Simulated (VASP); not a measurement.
# Sn8NO16 (a cell with a defect) in VASP: settings compared

Aim: see how the results for Sn8NO16 (a cell with a defect) move with the level of theory and the settings. Levels: PBE, LDA. Tasks: single point.

Program: VASP 6.6.1. These are calculated values, not measurements. Logs are shortened: lines on timing, memory, paths and dates and some standing lists are left out, and cuts for length are marked.

**1. The cell of the first run**

The cell holds a defect, 25 atoms: a = 6.827 Å, b = 6.827 Å, c = 6.476 Å, α = 90.00°, β = 90.00°, γ = 90.00°.

**2. Single point, PBE**

INCAR

```
ALGO     = Normal         # electronic algorithm
EDIFF    = 1E-6           # SCF threshold, eV
ENCUT    = 520            # plane-wave cutoff, eV
GGA      = PE             # functional
GGA_COMPAT= False        
ISIF     = 2              # what is computed and relaxed
ISMEAR   = -1             # smearing method
LASPH    = True           # aspherical terms in the spheres
LCHARG   = False          # write CHGCAR
LREAL    = False          # projectors in reciprocal space
LWAVE    = False          # write WAVECAR
NBANDS   = 124            # bands
NELECT   = 214.0        
NELM     = 120            # most SCF steps
PREC     = Accurate       # precision mode
SIGMA    = 0.01           # smearing width, eV
```

KPOINTS

```
k-points
0
Gamma
  1 1 1
```

POSCAR

```
Sn8NO16
1.0
    4.8274600320      4.8274600320      0.0000000000
   -4.8274600320      4.8274600320      0.0000000000
    0.0000000000      0.0000000000      6.4759066843
Sn O N
8 16 1
Direct
    0.0057412646      0.5147706075      0.2581658071
    0.4864041231      0.0204973443      0.2625495885
   -0.0173691994      0.0224671271      0.0122838603
    0.4972931631      0.5371004384     -0.0013986971
   -0.0088585556      0.5182899200      0.7569247798
    0.5054845610      0.0128955664      0.7542260968
   -0.0050928271      0.0155637580      0.5106942309
    0.5071286748      0.5056851284      0.5014691551
   -0.0093573151      0.8197012202      0.2624492420
    0.4945322963      0.3286485036      0.2484125759
   -0.0092002593      0.2110784324      0.2667896259
    0.5057575674      0.7110072707      0.2636625398
    0.3230703140     -0.1607840996     -0.0775694647
    0.8067992284      0.5129215355      0.0131483903
    0.1902965156      0.4922539801      0.0033852986
    0.6847336543      0.0169623869      0.0128261740
   -0.0297441371      0.8238603209      0.7576172873
    0.5012584688      0.3202596858      0.7585267444
   -0.0180448064      0.2112492547      0.7555277113
    0.5674844458      0.6951383281      0.7307911951
    0.2995657105      0.0190504610      0.5176928186
    0.8138575333      0.5009307809      0.4991115879
    0.1975378233      0.5229610944      0.5134944850
    0.6875931130      0.0299104504      0.5003752938
    0.2849713580      0.0315464674      0.0235638926
```

Potentials or basis: VASP PAW PBE potentials, release 64 (Sn_d, O, N).

Started as:

```
$ cat potpaw_PBE.64/Sn_d/POTCAR potpaw_PBE.64/O/POTCAR potpaw_PBE.64/N/POTCAR > POTCAR
$ mpirun -np 1 vasp_gam > vasp.out
```

OUTCAR:

```text
EDIFF = 1E-6
   ENCUT = 520
   GGA = PE
   ISIF = 2
   ISMEAR = -1
   LASPH = True
   LREAL = False
   NELECT = 214.0
   NELM = 120
   PREC = Accurate

 ion  position               nearest neighbor table
   1  0.006  0.515  0.258-  22 2.04  11 2.08  15 2.08   9 2.08  14 2.09  23 2.11   5 3.23   5 3.25
                             3 3.72   8 3.75   4 3.76
   2  0.486  0.020  0.263-  24 2.06  25 2.07  21 2.09  10 2.11  16 2.11  12 2.12  13 2.76   6 3.19
                             6 3.29   8 3.66   4 3.72   7 3.72   3 3.76
   3  0.983  0.022  0.012-  16 2.03  25 2.07  11 2.09  19 2.10   9 2.13  17 2.14  13 2.70   7 3.23
                             7 3.25   6 3.66   1 3.72   2 3.76
   4  0.497  0.537  0.999-  12 2.09  20 2.10  15 2.12  14 2.12  18 2.15  10 2.15  13 2.43   8 3.23
                             8 3.26   6 3.61   2 3.72   5 3.72   1 3.76
   5  0.991  0.518  0.757-  22 2.07  14 2.08  17 2.09  19 2.10  15 2.10  23 2.11   1 3.23   1 3.25
                             8 3.70   4 3.72   7 3.75
   6  0.505  0.013  0.754-  13 2.04  24 2.06  16 2.07  21 2.08  18 2.10  20 2.22  25 2.31   2 3.19
                             2 3.29   4 3.61   3 3.66   7 3.69   8 3.74
   7  0.995  0.016  0.511-  11 2.07  17 2.07  19 2.08  21 2.08   9 2.09  24 2.10   3 3.23   3 3.25
                             6 3.69   2 3.72   5 3.75
   8  0.507  0.506  0.501-  20 2.01  10 2.04  12 2.08  18 2.09  22 2.09  23 2.12   4 3.23   4 3.26
                             2 3.66   5 3.70   6 3.74   1 3.75
   9  0.991  0.820  0.262-   1 2.08   7 2.09   3 2.13
  10  0.495  0.329  0.248-   8 2.04   2 2.11   4 2.15
  11  0.991  0.211  0.267-   7 2.07   1 2.08   3 2.09
  12  0.506  0.711  0.264-   8 2.08   4 2.09   2 2.12
  13  0.323  0.839  0.922-  25 1.49   6 2.04   4 2.43   3 2.70   2 2.76
  14  0.807  0.513  0.013-   5 2.08   1 2.09   4 2.12
  15  0.190  0.492  0.003-   1 2.08   5 2.10   4 2.12
  16  0.685  0.017  0.013-   3 2.03   6 2.07   2 2.11
  17  0.970  0.824  0.758-   7 2.07   5 2.09   3 2.14
  18  0.501  0.320  0.759-   8 2.09   6 2.10   4 2.15
  19  0.982  0.211  0.756-   7 2.08   5 2.10   3 2.10
  20  0.567  0.695  0.731-   8 2.01   4 2.10   6 2.22
  21  0.300  0.019  0.518-   6 2.08   7 2.08   2 2.09
  22  0.814  0.501  0.499-   1 2.04   5 2.07   8 2.09
  23  0.198  0.523  0.513-   1 2.11   5 2.11   8 2.12
  24  0.688  0.030  0.500-   6 2.06   2 2.06   7 2.10
  25  0.285  0.032  0.024-  13 1.49   3 2.07   2 2.07   6 2.31

  LATTYP: Found a simple tetragonal cell.
 ALAT       =     6.8270594491
 C/A-ratio  =     0.9485645661

  Lattice vectors:

 A1 = (   4.8274600320,   4.8274600320,   0.0000000000)
 A2 = (  -4.8274600320,   4.8274600320,   0.0000000000)
 A3 = (   0.0000000000,   0.0000000000,   6.4759066843)

Analysis of symmetry for initial positions (statically):
[... 154 lines left out ...]
   ISYM   =      2    0-nonsym 1-usesym 2-fastsym
   POTIM  = 0.5000    time-step for ionic-motion
   TEBEG  =    0.0;   TEEND  =   0.0 temperature during run
   PSTRESS=    0.0 pullay stress
   NELECT =     214.0000    total number of electrons
   NUPDOWN=      -1.0000    fix difference up-down
   EMIN   =  10.00;   EMAX   =-10.00  energy-range for DOS
   EFERMI =   0.00;   METHOD = LEGACY
   ISMEAR =    -1;   SIGMA  =   0.01  broadening in eV -4-tet -1-fermi 0-gaus
   EFERMI_NEDOS =   21; number of points for ismear=-14 and -15
   IALGO  =     38    algorithm
   IMIX   =      4    mixing-type and parameters
     AMIX     =   0.40;   BMIX     =  1.00
     AMIX_MAG =   1.60;   BMIX_MAG =  1.00
  volume/ion in A,a.u.               =      12.07        81.48
  Fermi-wavevector in a.u.,A,eV,Ry     =   1.459789  2.758601 28.993799  2.130984
  Thomas-Fermi vector in A             =   2.576315
   LORBIT       =      0    0 simple, 1 ext, 2 COOP (PROOUT), +10 PAW based schemes
   GGA     = PE    functional components
   LHFCALC =     F    Hartree Fock is set to
   AEXX    =    0.0000 exact exchange contribution
   IVDW    =     0    specifies the selected vdW correction
   LEPSILON=     F    determine dielectric tensor
   LRPA    =     F    only Hartree local field effects (RPA)
 non-spin polarized calculation
  energy-cutoff  :      520.00
  volume of cell :      301.83
 maximum number of plane-waves:      4061
 NGX is ok and might be reduce to    50

 number of electron     214.0000008 magnetization

 Free energy of the ion-electron system (eV)
  ---------------------------------------------------
  ext. energy  EPLUGINS =         0.00000000
  ---------------------------------------------------
  free energy    TOTEN  =      -142.59017731 eV

  energy without entropy =     -142.59017674  energy(sigma->0) =     -142.59017703

 E-fermi :   6.7052     XC(G=0): -11.1795

 val. band max:        6.5666856314   @ k =   0.0000   0.0000   0.0000
 cond. band min:       6.8436973914   @ k =   0.0000   0.0000   0.0000
 fundamental gap:      0.2770117600
 Fermi energy:         6.7051914484

 k-point     1 :       0.0000    0.0000    0.0000
  band No.  band energies     occupation
      1     -15.3847      2.00000
      2     -15.2239      2.00000
      3     -15.0844      2.00000
      4     -15.0311      2.00000
      5     -15.0117      2.00000
      6     -15.0072      2.00000
[... 111 lines left out ...]
    118      12.3053      0.00000
    119      13.2152      0.00000
 [bands above 119 left out]

------------------------ aborting loop because EDIFF is reached ----------------------------------------

  FORCE on cell =-STRESS in cart. coord.  units (eV):
  Direction    XX          YY          ZZ          XY          YZ          ZX
  --------------------------------------------------------------------------------------
  -------------------------------------------------------------------------------------
  Total       23.6068589     20.9536526     25.4776071      3.6012765     -1.2149667     -3.7591862
  in kB      125.3085878    111.2249889    135.2387871     19.1160913     -6.4492175    -19.9542988
  external PRESSURE =     123.9241213 kB  Pullay stress =       0.0000000 kB

 VOLUME and BASIS-vectors are now :
 -----------------------------------------------------------------------------
  energy-cutoff  :      520.00
  volume of cell :      301.83
      direct lattice vectors                 reciprocal lattice vectors
     4.827460032  4.827460032  0.000000000     0.103574136  0.103574136  0.000000000
    -4.827460032  4.827460032  0.000000000    -0.103574136  0.103574136  0.000000000
     0.000000000  0.000000000  6.475906684     0.000000000  0.000000000  0.154418531

 POSITION                                       TOTAL-FORCE (eV/Angst)
 -----------------------------------------------------------------------------------
     -2.45732      2.51275      1.67186        -0.202300     -0.151709      0.139799
      2.24915      2.44705      1.70025         0.112982      0.182441      0.366613
      4.63515      4.85207      0.07955        -0.252105     -0.350612     -0.129101
     -0.19217      4.99349      6.46685         0.488639     -0.064165      0.156753
      2.28267      7.28672      4.90177        -0.107017     -0.189887     -0.140000
      2.37795      2.50246      4.88430         0.136931      0.666567     -0.619973
[... 17 lines left out ...]
      3.17494      3.46372      3.24038        -0.034690     -0.039507      0.049815
      1.22340      1.52798      0.15260         0.117890     -0.301208      0.125353
 -----------------------------------------------------------------------------------
    total drift:                                0.000592      0.000638     -0.000199

  FREE ENERGIE OF THE ION-ELECTRON SYSTEM (eV)
  ---------------------------------------------------
  free  energy   TOTEN  =      -142.5901773142 eV

  energy  without entropy=     -142.5901767407  energy(sigma->0) =     -142.59017703
```

stdout:

```text
POSCAR found type information on POSCAR SnO N
 POSCAR found :  3 types and      25 ions
 scaLAPACK will be used
 -----------------------------------------------------------------------------
|                                                                             |
|                                                                             |
|     You have a (more or less) 'large supercell' and for larger cells it     |
|     might be more efficient to use real-space projection operators.         |
|     Therefore, try LREAL= Auto in the INCAR file.                           |
|     Mind: For very accurate calculation, you might also keep the            |
|     reciprocal projection scheme (i.e. LREAL=.FALSE.).                      |
|                                                                             |
 -----------------------------------------------------------------------------

 LDA part: xc-table for (Slater+PW92), standard interpolation
 POSCAR, INCAR and KPOINTS ok, starting setup
 FFT: planning ... GRIDC
 FFT: planning ... GRID_SOFT
 FFT: planning ... GRID
 WAVECAR not read
 entering main loop
 the old and the new charge density differ
 old charge density:   213.00000 new  214.00000
    0.323E+01
```

It took 2.8 min on 1 thread of Intel Xeon (Emerald Rapids), shared host; peak memory 0.33 GiB.

What came out:

```yaml
Free_energy: -142.5902 eV
Largest_force: 0.921 eV/Å
```

Forces on the atoms (eV/Å):
```
Sn  -0.202 -0.152  0.140
Sn   0.113  0.182  0.367
Sn  -0.252 -0.351 -0.129
Sn   0.489 -0.064  0.157
Sn  -0.107 -0.190 -0.140
Sn   0.137  0.667 -0.620
Sn  -0.101  0.000  0.018
Sn   0.030 -0.033 -0.162
O    0.106  0.139 -0.072
O   -0.161 -0.005  0.012
O    0.199  0.146 -0.099
O   -0.171 -0.153 -0.288
O   -0.605  0.413  0.292
O   -0.073  0.076 -0.062
O    0.370  0.272 -0.062
O   -0.075 -0.248 -0.189
O   -0.075  0.010  0.123
O    0.048 -0.217  0.084
O    0.003  0.012  0.065
O   -0.056 -0.247  0.257
O    0.245 -0.056  0.055
O    0.012 -0.059  0.087
O    0.044  0.200 -0.008
O   -0.035 -0.040  0.050
N    0.118 -0.301  0.125
```

Caveat: the k points lie up to 0.97 Å⁻¹ apart, too coarse for converged energies, forces and pressures; the cell carries a net charge on a neutralising background, which shifts energy and pressure; the cell is charged against a uniform background, so pressure and absolute levels hang on convention; spin-orbit coupling is left out, which moves the levels of the heavy elements.

**3. Single point, LDA**

INCAR

```
SYSTEM = Sn8NO16
PREC = Accurate ; ENCUT = 520
EDIFF = 1E-6 ; ISMEAR = -1
SIGMA = 0.01 ; LREAL = .False.
LASPH = .True. ; NELM = 120
ALGO = Normal ; ISIF = 2
LWAVE = .False. ; LCHARG = .False.
NELECT = 214.0 ; NBANDS = 124
GGA_COMPAT = .False.
```

KPOINTS

```
Automatic mesh
0
Gamma
  1 1 1
  0.25 0.25 0.25
```

POSCAR is that of step 2.

Potentials or basis: VASP PAW LDA potentials, release 64 (Sn_d, O, N).

Started as:

```
$ cat potpaw_LDA.64/Sn_d/POTCAR potpaw_LDA.64/O/POTCAR potpaw_LDA.64/N/POTCAR > POTCAR
$ mpirun -np 1 vasp_std > vasp.out
```

It took 3.8 min on 1 thread of Intel Xeon 8481C, shared host; peak memory 0.34 GiB.

It converged, with:

- Free energy: -165.8279 eV
- Largest force: 0.282 eV/Å

Forces in eV/Å, atoms in the order of the input:
```
Sn  -0.032 -0.066 -0.012
Sn  -0.022 -0.002 -0.044
Sn   0.007  0.052 -0.009
Sn  -0.049  0.007 -0.005
Sn   0.005 -0.045  0.015
Sn   0.011 -0.101  0.041
Sn  -0.046  0.003  0.016
Sn  -0.002  0.080  0.015
O   -0.032  0.058  0.022
O   -0.072  0.110  0.060
O    0.064 -0.045  0.018
O    0.052 -0.074 -0.038
O   -0.003  0.280  0.029
O    0.051  0.091 -0.023
O   -0.113  0.009  0.033
O   -0.034 -0.037 -0.033
O   -0.025  0.097 -0.029
O   -0.061  0.048 -0.074
O    0.033 -0.055 -0.035
O   -0.004 -0.201  0.025
O    0.093  0.071 -0.014
O    0.058  0.076  0.005
O   -0.052 -0.069 -0.027
O   -0.036 -0.106  0.034
N    0.208 -0.180  0.032
```

Levels at points of the mesh, in eV from the Fermi level:
| k point | band 105 | band 106 | band 107 | band 108 | band 109 | band 110 |
| --- | --- | --- | --- | --- | --- | --- |
| (0.25, 0.25, 0.25) | -1.73 | -0.91 | -0.35 | 1.15 | 2.66 | 2.81 |

Caveat: the cell carries a net charge on a neutralising background, which shifts energy and pressure; the cell is charged against a uniform background, so pressure and absolute levels hang on convention; spin-orbit coupling is left out, which moves the levels of the heavy elements.
